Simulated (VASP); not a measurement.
Set up this calculation in VASP 6.6.1, as the native input.

```yaml
Task: single point
Functional: PBE
Potentials_or_basis: VASP PAW PBE potentials, release 64 (Na_pv, Ti_sv, Pd)
Cutoff: 520 eV
k_mesh: 4 × 4 × 4
Occupations: gaussian, width 0.1 eV
Spin: no spin polarisation
Dipole_correction: no
Further_INCAR_settings: ALGO = Normal; EDIFF = 1e-06; NBANDS = 42
```

The structure of NaTi4Pd lies in POSCAR:

```
NaTi4Pd
1.0
    0.0000000000      3.7839558109      3.7839558109
    3.7839558109      0.0000000000      3.7839558109
    3.7839558109      3.7839558109      0.0000000000
Na Ti Pd
1 4 1
Direct
    0.5000000000      0.5000000000      0.5000000000
    0.8770610404      0.3688168787      0.8770610404
    0.8770610404      0.8770610404      0.3688168787
    0.8770610404      0.8770610404      0.8770610404
    0.3688168787      0.8770610404      0.8770610404
    0.2500000000      0.2500000000      0.2500000000
```

The cell was generated, and may not be a known phase.

These files were run (other wordings do the same):

INCAR

```
ALGO = Normal
EDIFF = 1E-6
ENCUT = 520
GGA = PE
ISIF = 2
ISMEAR = 0
LASPH = True
LCHARG = False
LREAL = False
LWAVE = False
NBANDS = 42
NELM = 100
PREC = Accurate
SIGMA = 0.1
```

KPOINTS

```
k-points
0
Gamma
  4 4 4
```

Potentials or basis: VASP PAW PBE potentials, release 64 (Na_pv, Ti_sv, Pd).

Command:

```sh
$ cat potpaw_PBE.64/Na_pv/POTCAR potpaw_PBE.64/Ti_sv/POTCAR potpaw_PBE.64/Pd/POTCAR > POTCAR
$ mpirun -np 1 vasp_std > vasp.out
```

Results of the run:

| Property | Result |
| --- | --- |
| Pressure | -0.1 GPa |
| Largest force | 0.022 eV/Å |
| Band gap on the k mesh | zero (an odd number of electrons rules out a gap without spin polarisation) |

Run time: 72 s on 1 thread of Intel(R) Xeon(R) Platinum 8259CL CPU @ 2.50GHz (Skylake/Cascade Lake), with other jobs on the host, peak memory 0.25 GiB.
